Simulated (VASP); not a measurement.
# CoO (F-43m) in VASP: notebook, part 2 of 2

VASP 6.6.1. The steps go on from the part before.

## Step 5: Single point, PBE, collinear spin, ferromagnetic start

This run uses another cell than the first one, of 13.39 Å³/atom, 1.061 times its volume.

Contents of INCAR:

```
ALGO     = Normal         # electronic algorithm
EDIFF    = 1E-6           # SCF threshold, eV
ENCUT    = 520            # plane-wave cutoff, eV
GGA      = PE             # functional
ISIF     = 2              # what is computed and relaxed
ISMEAR   = -1             # smearing method
ISPIN    = 2              # spin polarisation
LASPH    = True           # aspherical terms in the spheres
LCHARG   = False          # write CHGCAR
LMAXMIX  = 4              # l up to which the mixer works
LORBIT   = 11             # projections on sites
LREAL    = False          # projectors in reciprocal space
LWAVE    = False          # write WAVECAR
MAGMOM   = 2 0            # initial moments
NBANDS   = 18             # bands
NELM     = 150            # most SCF steps
PREC     = Accurate       # precision mode
SIGMA    = 0.05           # smearing width, eV
```

Contents of KPOINTS:

```
k-points
0
Gamma
  10 10 10
```

Contents of POSCAR:

```
CoO
1.0
    0.0000000000      2.3744827694      2.3744827694
    2.3744827694      0.0000000000      2.3744827694
    2.3744827694      2.3744827694      0.0000000000
Co O
1 1
Direct
    0.0000000000      0.0000000000      0.0000000000
    0.2500000000      0.2500000000      0.2500000000
```

Potentials or basis: VASP PAW PBE potentials, release 64 (Co, O).

The run is started by

```sh
$ cat potpaw_PBE.64/Co/POTCAR potpaw_PBE.64/O/POTCAR > POTCAR
$ mpirun -np 1 vasp_std > vasp.out
```

OUTCAR:

```text
EDIFF = 1E-6
   ENCUT = 520
   GGA = PE
   ISIF = 2
   ISMEAR = -1
   ISPIN = 2
   LASPH = True
   LORBIT = 11
   LREAL = False
   NELM = 150
   PREC = Accurate

 ion  position               nearest neighbor table
   1  0.000  0.000  0.000-   2 2.06   2 2.06   2 2.06   2 2.06
   2  0.250  0.250  0.250-   1 2.06   1 2.06   1 2.06   1 2.06

  LATTYP: Found a face centered cubic cell.
 ALAT       =     4.7489655388

  Lattice vectors:

 A1 = (   0.0000000000,   2.3744827694,   2.3744827694)
 A2 = (   2.3744827694,   0.0000000000,   2.3744827694)
 A3 = (   2.3744827694,   2.3744827694,   0.0000000000)

Analysis of symmetry for initial positions (statically):
=====================================================================
 Subroutine PRICEL returns:
 Original cell was already a primitive cell.

 Routine SETGRP: Setting up the symmetry group for a
 face centered cubic supercell.

 Subroutine GETGRP returns: Found 24 space group operations
 (whereof 24 operations were pure point group operations)
 out of a pool of 48 trial point group operations.

The static configuration has the point symmetry T_d .

Analysis of symmetry for dynamics (positions and initial velocities):
=====================================================================
 Subroutine PRICEL returns:
 Original cell was already a primitive cell.

 Routine SETGRP: Setting up the symmetry group for a
 face centered cubic supercell.

 Subroutine GETGRP returns: Found 24 space group operations
 (whereof 24 operations were pure point group operations)
 out of a pool of 48 trial point group operations.

The dynamic configuration has the point symmetry T_d .

Analysis of structural, dynamic, and magnetic symmetry:
=====================================================================
 Subroutine PRICEL returns:
 Original cell was already a primitive cell.

 Routine SETGRP: Setting up the symmetry group for a
 face centered cubic supercell.

 Subroutine GETGRP returns: Found 24 space group operations
 (whereof 24 operations were pure point group operations)
 out of a pool of 48 trial point group operations.

The overall configuration has the point symmetry T_d .

 Subroutine INISYM returns: Found 24 space group operations
 (whereof 24 operations are pure point group operations),
 and found     1 'primitive' translations

----------------------------------------------------------------------------------------

                                     Primitive cell

  volume of cell :      26.7755

  direct lattice vectors                    reciprocal lattice vectors
     0.000000000  2.374482769  2.374482769    -0.210572174  0.210572174  0.210572174
     2.374482769  0.000000000  2.374482769     0.210572174 -0.210572174  0.210572174
     2.374482769  2.374482769  0.000000000     0.210572174  0.210572174 -0.210572174

  length of vectors
     3.358025736  3.358025736  3.358025736     0.364721705  0.364721705  0.364721705

  position of ions in fractional coordinates (direct lattice)
     0.000000000  0.000000000  0.000000000
     0.250000000  0.250000000  0.250000000

  ion indices of the primitive-cell ions
[... 59 lines left out ...]
   total plane-waves  NPLWV =  21952
   dimension x,y,z NGX =    28 NGY =   28 NGZ =   28
   dimension x,y,z NGXF=    56 NGYF=   56 NGZF=   56
   ions per type =               1   1
   NGX,Y,Z   is equivalent  to a cutoff of  13.86, 13.86, 13.86 a.u.
   NGXF,Y,Z  is equivalent  to a cutoff of  27.72, 27.72, 27.72 a.u.
 SYSTEM =  unknown system
   PREC   = accura    normal or accurate (medium, high low for compatibility)
   ISTART =      0    job   : 0-new  1-cont  2-samecut
   ICHARG =      2    charge: 1-file 2-atom 10-const
   ISPIN  =      2    spin polarized calculation?
   LNONCOLLINEAR =      F non collinear calculations
   LSORBIT =      F    spin-orbit coupling
   LASPH  =      T    aspherical Exc in radial PAW
   ENCUT  =  520.0 eV  38.22 Ry    6.18 a.u.   6.24  6.24  6.24*2*pi/ulx,y,z
   NELM   =    150;   NELMIN=  2; NELMDL= -5     # of ELM steps
   EDIFF  = 0.1E-05   stopping-criterion for ELM
   LREAL  =      F    real-space projection
   EDIFFG = 0.1E-04   stopping-criterion for IOM
   NSW    =      0    number of steps for IOM
   IBRION =     -1    ionic relax: 0-MD 1-quasi-New 2-CG
   NFREE  =      0    steps in history (QN), initial steepest desc. (CG)
   ISIF   =      2    stress and relaxation
   ISYM   =      2    0-nonsym 1-usesym 2-fastsym
   POTIM  = 0.5000    time-step for ionic-motion
   TEBEG  =    0.0;   TEEND  =   0.0 temperature during run
   PSTRESS=    0.0 pullay stress
   NELECT =      15.0000    total number of electrons
   NUPDOWN=      -1.0000    fix difference up-down
   EMIN   =  10.00;   EMAX   =-10.00  energy-range for DOS
   EFERMI =   0.00;   METHOD = LEGACY
   ISMEAR =    -1;   SIGMA  =   0.05  broadening in eV -4-tet -1-fermi 0-gaus
   EFERMI_NEDOS =   21; number of points for ismear=-14 and -15
   IALGO  =     38    algorithm
   IMIX   =      4    mixing-type and parameters
     AMIX     =   0.40;   BMIX     =  1.00
     AMIX_MAG =   1.60;   BMIX_MAG =  1.00
  volume/ion in A,a.u.               =      13.39        90.34
  Fermi-wavevector in a.u.,A,eV,Ry     =   1.349562  2.550303 24.780537  1.821318
  Thomas-Fermi vector in A             =   2.477139
   LORBIT       =     11    0 simple, 1 ext, 2 COOP (PROOUT), +10 PAW based schemes
   GGA     = PE    functional components
   LHFCALC =     F    Hartree Fock is set to
   AEXX    =    0.0000 exact exchange contribution
   IVDW    =     0    specifies the selected vdW correction
   LEPSILON=     F    determine dielectric tensor
   LRPA    =     F    only Hartree local field effects (RPA)
 spin polarized calculation
  energy-cutoff  :      520.00
  volume of cell :       26.78
 maximum number of plane-waves:       736
 NGX is ok and might be reduce to    28
   NGX = 13   NGY = 13   NGZ = 13

 number of electron      14.9999998 magnetization       2.9941856

 Free energy of the ion-electron system (eV)
  ---------------------------------------------------
  ext. energy  EPLUGINS =         0.00000000
  ---------------------------------------------------
  free energy    TOTEN  =       -13.16566586 eV

  energy without entropy =      -13.15432781  energy(sigma->0) =      -13.15999683

 E-fermi :   4.2451     XC(G=0): -10.3570

 val. band max:        4.2271460633   @ k =  -0.4000   0.5000   0.1000
 cond. band min:       4.2891373645   @ k =   0.5000   0.5000   0.0000
 fundamental gap:      0.0619913011
 Fermi energy:         4.2450774844

 spin component 1

 k-point     1 :       0.0000    0.0000    0.0000
  band No.  band energies     occupation
      1     -14.5685      1.00000
      2      -0.9949      1.00000
      3      -0.9949      1.00000
      4      -0.9948      1.00000
      5       2.1365      1.00000
      6       2.1366      1.00000
[... 493 lines left out ...]
     17      28.8308      0.00000
     18      30.5004      0.00000

 [... further k-points ...]

 spin component 2

 k-point     1 :       0.0000    0.0000    0.0000
  band No.  band energies     occupation
      1     -14.0038      1.00000
      2       0.3747      1.00000
      3       0.3748      1.00000
      4       0.3749      1.00000
      5       3.8608      0.99954
      6       3.8611      0.99954
[... 493 lines left out ...]
     17      29.3488      0.00000
     18      31.0051      0.00000

 [... further k-points ...]
[... 5 lines left out ...]
  --------------------------------------------------------------------------------------
  -------------------------------------------------------------------------------------
  Total       -2.5256584     -2.5256584     -2.5256584     -0.0000000      0.0000000      0.0000000
  in kB     -151.1291124   -151.1291124   -151.1291124     -0.0000000      0.0000000      0.0000000
  external PRESSURE =    -151.1291124 kB  Pullay stress =       0.0000000 kB

 VOLUME and BASIS-vectors are now :
 -----------------------------------------------------------------------------
  energy-cutoff  :      520.00
  volume of cell :       26.78
      direct lattice vectors                 reciprocal lattice vectors
     0.000000000  2.374482769  2.374482769    -0.210572174  0.210572174  0.210572174
     2.374482769  0.000000000  2.374482769     0.210572174 -0.210572174  0.210572174
     2.374482769  2.374482769  0.000000000     0.210572174  0.210572174 -0.210572174

 POSITION                                       TOTAL-FORCE (eV/Angst)
 -----------------------------------------------------------------------------------
      0.00000      0.00000      0.00000        -0.000000     -0.000000     -0.000000
      1.18724      1.18724      1.18724         0.000000      0.000000      0.000000
 -----------------------------------------------------------------------------------
    total drift:                                0.000000      0.000000      0.000000

  FREE ENERGIE OF THE ION-ELECTRON SYSTEM (eV)
  ---------------------------------------------------
  free  energy   TOTEN  =       -13.1656658606 eV

  energy  without entropy=      -13.1543278077  energy(sigma->0) =      -13.15999683

 total charge

# of ion       s       p       d       tot
------------------------------------------
    1        0.300   0.333   7.107   7.740
    2        1.551   3.377   0.000   4.928
--------------------------------------------------
tot          1.851   3.710   7.107  12.668

 magnetization (x)

# of ion       s       p       d       tot
------------------------------------------
    1        0.020   0.040   2.502   2.562
    2        0.019   0.299   0.000   0.319
--------------------------------------------------
tot          0.039   0.340   2.502   2.881
```

Wall time 37 s (1 thread of Intel Xeon 6975P-C (Granite Rapids), shared host); peak memory 0.19 GiB.

What came out:

```
Free energy                                           : -13.1657 eV
Pressure                                              : -15.1 GPa
Net moment                                            : 2.99 μB per cell
Site moments                                          : Co +2.56; O +0.32 μB
Valence electrons inside the program's atomic spheres : Co 7.74; O 4.93
```

Caveat: a cell with one magnetic atom can't hold antiferromagnetic order, which such compounds often take; semilocal functionals often make such compounds metallic where correlation or magnetic order opens a gap, which also shifts bond lengths.

## Step 6: Summary

| cell | gap on the mesh (eV) | pressure (GPa) | moment (μB) |
| --- | --- | --- | --- |
| a = 3.292 Å, angles 60.0°, 2 atoms | none | -10.7 | 2.96 |
| a = 3.314 Å, angles 60.0°, 2 atoms | none | -12.4 | 2.98 |
| a = 3.336 Å, angles 60.0°, 2 atoms | none | -13.8 | 2.99 |
| a = 3.358 Å, angles 60.0°, 2 atoms | - | -15.1 | 2.99 |

Alike in all rows: task single point; level PBE; potentials or basis VASP PAW PBE potentials, release 64 (Co, O); spin collinear, ferromagnetic start; k mesh 10 × 10 × 10; cutoff (eV) 520; smearing fermi-dirac 0.05 eV.

Caveats: a cell with one magnetic atom can't hold antiferromagnetic order, which such compounds often take; semilocal functionals often make such compounds metallic where correlation or magnetic order opens a gap, which also shifts bond lengths.

Absolute energies hang on the potentials; compare differences alone.
